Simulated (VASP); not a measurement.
# Al in VASP: further runs

Al is run at these levels: PBE; tasks: single point.

Everything below comes from runs of VASP 6.6.1. Logs are shortened: lines on timing, memory, paths and dates and some standing lists are left out, and cuts for length are marked.

### Step 1. The cell of the first run

The cell holds a disordered packing, 24 atoms: a = 7.855 Å, b = 7.846 Å, c = 7.350 Å, α = 89.88°, β = 85.37°, γ = 89.63°.

### Step 2. Single point, PBE

INCAR

```
SYSTEM = Al
PREC     = Accurate       ! precision mode
ENCUT    = 400            ! plane-wave cutoff, eV
EDIFF    = 1E-6           ! SCF threshold, eV
ISMEAR   = -1             ! smearing method
SIGMA    = 0.1551         ! smearing width, eV
LREAL    = .FALSE.        ! projectors in reciprocal space
LASPH    = .TRUE.         ! aspherical terms in the spheres
NELM     = 120            ! most SCF steps
ALGO     = Normal         ! electronic algorithm
ISIF     = 2              ! what is computed and relaxed
LWAVE    = .FALSE.        ! write WAVECAR
LCHARG   = .TRUE.         ! write CHGCAR
GGA      = PE             ! functional
LELF     = .TRUE.         ! ELF
LVHAR    = .TRUE.       
NBANDS   = 54             ! bands
ISYM     = 0            
GGA_COMPAT= .FALSE.
```

KPOINTS

```
Automatic mesh
0
Gamma
  1 1 1
  0.25 0.25 0.25
```

POSCAR

```
Al
1.0
    7.8492690000      0.0253920000      0.3068690000
    0.0253920000      7.8462400000      0.0076520000
    0.3068690000      0.0076520000      7.3433480000
Al
24
Direct
   -0.1060794374      0.7962444984      0.2374720125
    0.1290638483      0.5446081688      0.7109791017
    0.6642897221      0.3561963209      0.5340478843
    0.8248894497      0.6342284402      0.6089715323
    0.7350399609      0.0033775315      0.4222350864
    0.8652229541      0.8374815026      0.8519855642
    0.2567048853      0.2191436877      0.2136410178
    0.6000192021      0.1687407410      0.1251909215
    0.0020271231      0.4324006503      0.4107747868
    0.9481357242      0.2057790468      0.0767314741
    1.0000637403      0.1248650879      0.7411048710
    0.3172305261      0.8077559472      0.7596522509
    0.2009271881      0.8778742885      0.1222817141
    0.5184138887      0.8124207132      0.0829244651
    0.4949247529      0.7353221386      0.4631330629
    0.3509479107      0.1526317962      0.9236834516
    0.6526469550      1.0359452437      0.7599293713
    0.4348768877      0.4705683291      0.9585153768
    0.7381972047      0.5390254634      0.1975358568
    0.7516168994      0.3560567690      0.8460638836
    0.0965388244      0.5324225092      0.0312202459
    0.4223931666      0.0860435177      0.4809856793
    0.0989200404      0.9022805479      0.5075139099
    0.3300744844      0.5193414000      0.3208941443
```

Potentials or basis: VASP PAW PBE potentials, release 64 (Al).

Run with:

```
$ cat potpaw_PBE.64/Al/POTCAR > POTCAR
$ mpirun -np 1 vasp_std > vasp.out
```

OUTCAR:

```text
SYSTEM = Al
   PREC = Accurate
   ENCUT = 400
   EDIFF = 1E-6
   ISMEAR = -1
   LREAL = .FALSE.
   LASPH = .TRUE.
   NELM = 120
   ISIF = 2
   GGA = PE
   ISYM = 0

 ion  position               nearest neighbor table
   1  0.894  0.796  0.237-  19 2.40   5 2.40  13 2.58  23 2.79   6 2.88  21 2.95   4 3.02  14 3.25
                             9 3.26
   2  0.129  0.545  0.711-  21 2.35  12 2.59   9 2.65   4 2.65  24 3.17  18 3.18  23 3.19   6 3.20

   3  0.664  0.356  0.534-  20 2.45   4 2.61   9 2.80  19 2.88  22 2.90   5 2.93  17 3.01  15 3.31

   4  0.825  0.634  0.609-   6 2.44   9 2.49   3 2.61   2 2.65  20 2.82  15 2.99   1 3.02  23 3.07
                            19 3.24   5 3.30
   5  0.735  0.003  0.422-   1 2.40  17 2.53  22 2.54   8 2.81  15 2.83   3 2.93  23 3.07   4 3.30
                            10 3.33
   6  0.865  0.837  0.852-  17 2.41   4 2.44  11 2.60   1 2.88  23 3.05  14 3.10   2 3.20  21 3.33

   7  0.257  0.219  0.214-  16 2.26  24 2.57  22 2.65  10 2.70   8 2.75  13 2.81   9 2.90  18 2.99
                            21 3.10
   8  0.600  0.169  0.125-  16 2.55  20 2.72  10 2.75   7 2.75   5 2.81  17 2.88  14 2.90  22 2.94
                            18 3.00  19 3.17
   9  0.002  0.432  0.411-   4 2.49   2 2.65  24 2.70   3 2.80  19 2.82   7 2.90  21 2.93  10 3.09
                             1 3.26
  10  0.948  0.206  0.077-  11 2.55  20 2.65   7 2.70   8 2.75  21 2.83   9 3.09  19 3.17  13 3.27
                            16 3.30   5 3.33
  11  0.000  0.125  0.741-  23 2.53  10 2.55   6 2.60  20 2.72  17 2.81  16 3.17
  12  0.317  0.808  0.760-  15 2.55   2 2.59  23 2.72  13 2.80  14 2.96  16 2.99  22 3.06  18 3.19
                            17 3.20  21 3.34
  13  0.201  0.878  0.122-  14 2.54   1 2.58  12 2.80   7 2.81  16 2.81  23 2.89  21 2.93  10 3.27
                            24 3.36
  14  0.518  0.812  0.083-  13 2.54  15 2.85   8 2.90  19 2.91  18 2.93  12 2.96  17 3.07   6 3.10
                            24 3.19  16 3.23   1 3.25
  15  0.495  0.735  0.463-  24 2.43  12 2.55  22 2.81   5 2.83  14 2.85   4 2.99  19 3.03   3 3.31
                            23 3.36
  16  0.351  0.153  0.924-   7 2.26   8 2.55  18 2.60  17 2.72  13 2.81  12 2.99  11 3.17  14 3.23
                            10 3.30  22 3.30
  17  0.653  0.036  0.760-   6 2.41   5 2.53  16 2.72  20 2.72  11 2.81  22 2.87   8 2.88   3 3.01
                            14 3.07  12 3.20
  18  0.435  0.471  0.959-  16 2.60  20 2.71  21 2.71  24 2.75  14 2.93   7 2.99   8 3.00  19 3.12
                             2 3.18  12 3.19
  19  0.738  0.539  0.198-   1 2.40   9 2.82   3 2.88  14 2.91  20 2.95  21 2.98  15 3.03  18 3.12
                             8 3.17  10 3.17   4 3.24  24 3.27
  20  0.752  0.356  0.846-   3 2.45  10 2.65  18 2.71   8 2.72  11 2.72  17 2.72   4 2.82  19 2.95

  21  0.097  0.532  0.031-   2 2.35  18 2.71  10 2.83  24 2.92  13 2.93   9 2.93   1 2.95  19 2.98
                             7 3.10   6 3.33  12 3.34
  22  0.422  0.086  0.481-   5 2.54   7 2.65  15 2.81  17 2.87   3 2.90  23 2.92   8 2.94  12 3.06
                            16 3.30
  23  0.099  0.902  0.508-  11 2.53  12 2.72   1 2.79  13 2.89  22 2.92   6 3.05   4 3.07   5 3.07
                             2 3.19  15 3.36
  24  0.330  0.519  0.321-  15 2.43   7 2.57   9 2.70  18 2.75  21 2.92   2 3.17  14 3.19  19 3.27
                            13 3.36

IMPORTANT INFORMATION: All symmetrisations will be switched off!
NOSYMM: (Re-)initialisation of all symmetry stuff for point group C_1.

----------------------------------------------------------------------------------------

                                     Primitive cell

  volume of cell :     451.5127

  direct lattice vectors                    reciprocal lattice vectors
     7.849269000  0.025392000  0.306869000     0.127610183 -0.000407772 -0.005332239
     0.025392000  7.846240000  0.007652000    -0.000407772  0.127451013 -0.000115768
     0.306869000  0.007652000  7.343348000    -0.005332239 -0.000115768  0.136400615

  length of vectors
     7.855306307  7.846284818  7.349761016     0.127722190  0.127451718  0.136504850

  position of ions in fractional coordinates (direct lattice)
     0.893920563  0.796244498  0.237472012
     0.129063848  0.544608169  0.710979102
     0.664289722  0.356196321  0.534047884
     0.824889450  0.634228440  0.608971532
     0.735039961  0.003377531  0.422235086
     0.865222954  0.837481503  0.851985564
[... 16 lines left out ...]
     0.098920040  0.902280548  0.507513910
     0.330074484  0.519341400  0.320894144

  ion indices of the primitive-cell ions
   primitive index   ion index
                 1           1
                 2           2
                 3           3
                 4           4
                 5           5
                 6           6
[... 16 lines left out ...]
                23          23
                24          24

----------------------------------------------------------------------------------------

 KPOINTS: Automatic mesh

Automatic generation of k-mesh.
 Grid dimensions read from file:
 generate k-points for:    1    1    1

 Generating k-lattice:

  Cartesian coordinates                     Fractional coordinates (reciprocal lattice)
     0.127610183 -0.000407772 -0.005332239     1.000000000 -0.000000000  0.000000000
    -0.000407772  0.127451013 -0.000115768    -0.000000000  1.000000000 -0.000000000
    -0.005332239 -0.000115768  0.136400615     0.000000000  0.000000000  1.000000000

  Length of vectors
     0.127722190  0.127451718  0.136504850

  Shift w.r.t. Gamma in fractional coordinates (k-lattice)
     0.250000000  0.250000000  0.250000000

 Subroutine IBZKPT returns following result:
 ===========================================

 Found      1 irreducible k-points:

 Following reciprocal coordinates:
            Coordinates               Weight
  0.250000  0.250000  0.250000      2.000000
   k-points           NKPTS =      1   k-points in BZ     NKDIM =      1   number of bands    NBANDS=     54
   number of dos      NEDOS =    301   number of ions     NIONS =     24
   total plane-waves  NPLWV = 139968
   dimension x,y,z NGX =    54 NGY =   54 NGZ =   48
   dimension x,y,z NGXF=   108 NGYF=  108 NGZF=   96
   ions per type =              24
   NGX,Y,Z   is equivalent  to a cutoff of  11.43, 11.44, 10.86 a.u.
   NGXF,Y,Z  is equivalent  to a cutoff of  22.86, 22.88, 21.71 a.u.
 SYSTEM =  Al
   PREC   = accura    normal or accurate (medium, high low for compatibility)
   ISTART =      0    job   : 0-new  1-cont  2-samecut
   ICHARG =      2    charge: 1-file 2-atom 10-const
   ISPIN  =      1    spin polarized calculation?
   LNONCOLLINEAR =      F non collinear calculations
   LSORBIT =      F    spin-orbit coupling
   LASPH  =      T    aspherical Exc in radial PAW
   ENCUT  =  400.0 eV  29.40 Ry    5.42 a.u.  12.81 12.80 11.99*2*pi/ulx,y,z
   NELM   =    120;   NELMIN=  2; NELMDL= -5     # of ELM steps
   EDIFF  = 0.1E-05   stopping-criterion for ELM
   LREAL  =      F    real-space projection
   EDIFFG = 0.1E-04   stopping-criterion for IOM
   NSW    =      0    number of steps for IOM
   IBRION =     -1    ionic relax: 0-MD 1-quasi-New 2-CG
   NFREE  =      0    steps in history (QN), initial steepest desc. (CG)
   ISIF   =      2    stress and relaxation
   ISYM   =      0    0-nonsym 1-usesym 2-fastsym
   POTIM  = 0.5000    time-step for ionic-motion
   TEBEG  =    0.0;   TEEND  =   0.0 temperature during run
   PSTRESS=    0.0 pullay stress
   NELECT =      72.0000    total number of electrons
   NUPDOWN=      -1.0000    fix difference up-down
   EMIN   =  10.00;   EMAX   =-10.00  energy-range for DOS
   EFERMI =   0.00;   METHOD = LEGACY
   ISMEAR =    -1;   SIGMA  =   0.16  broadening in eV -4-tet -1-fermi 0-gaus
   EFERMI_NEDOS =   21; number of points for ismear=-14 and -15
   IALGO  =     38    algorithm
   IMIX   =      4    mixing-type and parameters
     AMIX     =   0.40;   BMIX     =  1.00
     AMIX_MAG =   1.60;   BMIX_MAG =  1.00
  volume/ion in A,a.u.               =      18.81       126.96
  Fermi-wavevector in a.u.,A,eV,Ry     =   0.887760  1.677624 10.723000  0.788118
  Thomas-Fermi vector in A             =   2.009101
   LORBIT       =      0    0 simple, 1 ext, 2 COOP (PROOUT), +10 PAW based schemes
   GGA     = PE    functional components
   LHFCALC =     F    Hartree Fock is set to
   AEXX    =    0.0000 exact exchange contribution
   IVDW    =     0    specifies the selected vdW correction
   LEPSILON=     F    determine dielectric tensor
   LRPA    =     F    only Hartree local field effects (RPA)
 non-spin polarized calculation
  energy-cutoff  :      400.00
  volume of cell :      451.51
 maximum number of plane-waves:      8195
 NGX is ok and might be reduce to    54

 number of electron      72.0000001 magnetization

 Free energy of the ion-electron system (eV)
  ---------------------------------------------------
  ext. energy  EPLUGINS =         0.00000000
  ---------------------------------------------------
  free energy    TOTEN  =       -84.50557733 eV

  energy without entropy =      -84.02099308  energy(sigma->0) =      -84.26328520

 E-fermi :   6.3070     XC(G=0):  -9.6310

 val. band max:        6.0106780710   @ k =   0.2500   0.2500   0.2500
 cond. band min:       6.5233444879   @ k =   0.2500   0.2500   0.2500
 fundamental gap:      0.5126664169
 Fermi energy:         6.3069857342

 k-point     1 :       0.2500    0.2500    0.2500
  band No.  band energies     occupation
      1      -3.4798      2.00000
      2      -2.4639      2.00000
      3      -2.3663      2.00000
      4      -1.6857      2.00000
      5      -1.2449      2.00000
      6      -1.1053      2.00000
[... 40 lines left out ...]
     47       8.5028      0.00000
     48       8.6898      0.00000
 [bands above 48 left out]

------------------------ aborting loop because EDIFF is reached ----------------------------------------

  FORCE on cell =-STRESS in cart. coord.  units (eV):
  Direction    XX          YY          ZZ          XY          YZ          ZX
  --------------------------------------------------------------------------------------
  -------------------------------------------------------------------------------------
  Total        2.8945131     -2.5056727     22.3178912     19.8146373     24.1189967      4.4535066
  in kB       10.2710817     -8.8912945     79.1942796     70.3115681     85.5854415     15.8031170
  external PRESSURE =      26.8580222 kB  Pullay stress =       0.0000000 kB

 VOLUME and BASIS-vectors are now :
 -----------------------------------------------------------------------------
  energy-cutoff  :      400.00
  volume of cell :      451.51
      direct lattice vectors                 reciprocal lattice vectors
     7.849269000  0.025392000  0.306869000     0.127610183 -0.000407772 -0.005332239
     0.025392000  7.846240000  0.007652000    -0.000407772  0.127451013 -0.000115768
     0.306869000  0.007652000  7.343348000    -0.005332239 -0.000115768  0.136400615

 POSITION                                       TOTAL-FORCE (eV/Angst)
 -----------------------------------------------------------------------------------
      7.10971      6.27204      2.02425         1.293063      0.019181     -0.255912
      1.24506      4.28184      5.26474         0.032095     -0.085806     -2.074326
      5.38712      2.81576      4.12828        -0.911393     -0.530234     -1.643984
      6.67776      5.00191      4.72988        -0.773843      0.862220     -0.515648
      5.89918      0.04840      3.32621         0.499176      0.919264      0.338779
      7.07408      6.59957      6.52835         1.252112     -0.910156      1.329698
[... 16 lines left out ...]
      0.95510      7.08591      3.76411         0.065451     -0.819094     -0.706907
      2.70250      4.08571      2.46170        -0.104298      0.003330     -0.271404
 -----------------------------------------------------------------------------------
    total drift:                                0.000014     -0.000067      0.000039

  FREE ENERGIE OF THE ION-ELECTRON SYSTEM (eV)
  ---------------------------------------------------
  free  energy   TOTEN  =       -84.5055773321 eV

  energy  without entropy=      -84.0209930755  energy(sigma->0) =      -84.26328520
```

Run time: 41 s. Hardware: 1 thread of Intel Xeon 8481C, shared host; peak memory 0.33 GiB.

What came out:

| Property | Result |
| --- | --- |
| Free energy | -84.5056 eV |
| Pressure | 2.7 GPa |
| Largest force | 4.442 eV/Å |

Forces on the atoms (eV/Å):
```
Al   1.293  0.019 -0.256
Al   0.032 -0.086 -2.074
Al  -0.911 -0.530 -1.644
Al  -0.774  0.862 -0.516
Al   0.499  0.919  0.339
Al   1.252 -0.910  1.330
Al  -1.246  0.306  2.657
Al   0.515  0.135  0.848
Al   0.335 -0.828 -0.613
Al   0.086 -0.288  0.987
Al   0.571  0.805 -0.536
Al   0.441  0.980  0.958
Al  -0.354  0.272  0.082
Al   0.841 -0.177 -0.495
Al   1.053  0.262  0.248
Al  -0.258 -1.693 -4.099
Al  -1.805  0.508 -0.027
Al   0.434  0.826  0.032
Al  -1.348 -1.725 -0.483
Al   0.708  0.830  1.197
Al  -0.700  0.221  2.119
Al  -0.626  0.106  0.925
Al   0.065 -0.819 -0.707
Al  -0.104  0.003 -0.271
```

Caveat: the k points lie up to 0.86 Å⁻¹ apart, too coarse for converged energies, forces and pressures; the atoms stand as in a frame of molecular dynamics.

### Step 3. Single point, PBE

INCAR

```
PREC = Accurate ; ENCUT = 400
EDIFF = 1E-6 ; ISMEAR = -1
SIGMA = 0.0862 ; LREAL = F
LASPH = T ; NELM = 120
ALGO = Normal ; ISIF = 2
LWAVE = F ; LCHARG = F
GGA = PE ; NBANDS = 54
GGA_COMPAT = F
```

KPOINTS

```
Automatic mesh
0
Gamma
  3 3 3
```

POSCAR

```
Al
1.0
    7.8492690000      0.0253920000      0.3068690000
    0.0253920000      7.8462400000      0.0076520000
    0.3068690000      0.0076520000      7.3433480000
Al
24
Direct
    0.7642514821      0.8381576777      0.1476534812
    0.1328384851      0.5901287090      0.6425733654
    0.6233997895      0.4726550332      0.5768747272
    0.7315379269      0.8322658926      0.5042891935
    0.6771785247      0.1499714783      0.3876511354
    0.8755338049      0.9456696965      0.8105016641
    0.0761353895      0.1913642976      0.2165694825
    0.4240523971      0.1886168394      0.1389486593
    0.9088948166      0.5645718357      0.3316850084
    0.7955375915      0.1870764306      0.0321142776
    0.8908416577      0.2417850654      0.5971931439
    0.4206616717      0.7500734553      0.6593610269
    0.0825893573      0.8446761026      0.1021444456
    0.4585022198      0.7726610307      0.0050641641
    0.3865359013      0.9147714285      0.3568077136
    0.2782955502      0.0171560456      0.8751414040
    0.5732194745      0.1097125134      0.7212177433
    0.4405796530      0.4268473300      0.8690830527
    0.6155220807      0.4728014011      0.2094992684
    0.8082758758      0.5527542070      0.8998587250
    0.1032916006      0.3175712419      0.8429878583
    0.3382658040      0.3113494823      0.5143189814
    0.0707198650      0.8622290963      0.4883720184
    0.2572761883      0.5643704085      0.2225827654
```

Potentials or basis: VASP PAW PBE potentials, release 64 (Al).

Run with:

```
$ cat potpaw_PBE.64/Al/POTCAR > POTCAR
$ mpirun -np 1 vasp_std > vasp.out
```

Run time: 5.7 min. Hardware: 1 thread of Intel Xeon 8481C, shared host; peak memory 0.42 GiB.

The run converged. Its results:

| Quantity | Value |
| --- | --- |
| Free energy | -84.3274 eV |
| Pressure | 0.1 GPa |
| Largest force | 1.767 eV/Å |
| Band gap on the k mesh | zero (bands 36 and 37 overlap by 1.08 eV) |

Forces on the atoms (eV/Å):
```
Al  -1.212  0.024 -0.069
Al  -0.442 -0.937  0.239
Al   1.122  0.387 -0.405
Al  -0.548 -0.368  0.570
Al  -0.587 -0.086 -1.664
Al   0.509 -0.872 -0.446
Al   0.080  0.193  0.615
Al   0.142  0.068  0.049
Al   0.633 -0.131  0.122
Al  -0.334  0.823 -0.051
Al   1.117  0.497  0.146
Al   0.101  0.012 -0.004
Al   0.699 -0.401  0.171
Al   0.524 -0.355  0.699
Al   0.489  0.255 -0.450
Al  -0.761  0.547 -0.693
Al  -0.070 -0.147  0.744
Al  -0.481  0.363  0.664
Al  -0.601  0.131 -0.222
Al   0.257  0.103 -0.428
Al  -0.006 -0.208  0.648
Al  -0.513 -0.292 -0.355
Al  -0.108  1.014 -0.233
Al  -0.009 -0.621  0.352
```

Stress tensor (GPa, compression positive):
```
 1.16  0.71 -0.62
 0.71 -1.01 -1.32
-0.62 -1.32  0.19
```

Levels at points of the mesh, in eV from the Fermi level:
```tsv
k point	band 33	band 34	band 35	band 36	band 37	band 38	band 39	band 40
(0.00, 0.00, 0.00)	0.41	0.52	0.69	0.75	0.89	1.01	1.10	1.16
```

Caveat: the atoms stand as in a frame of molecular dynamics.
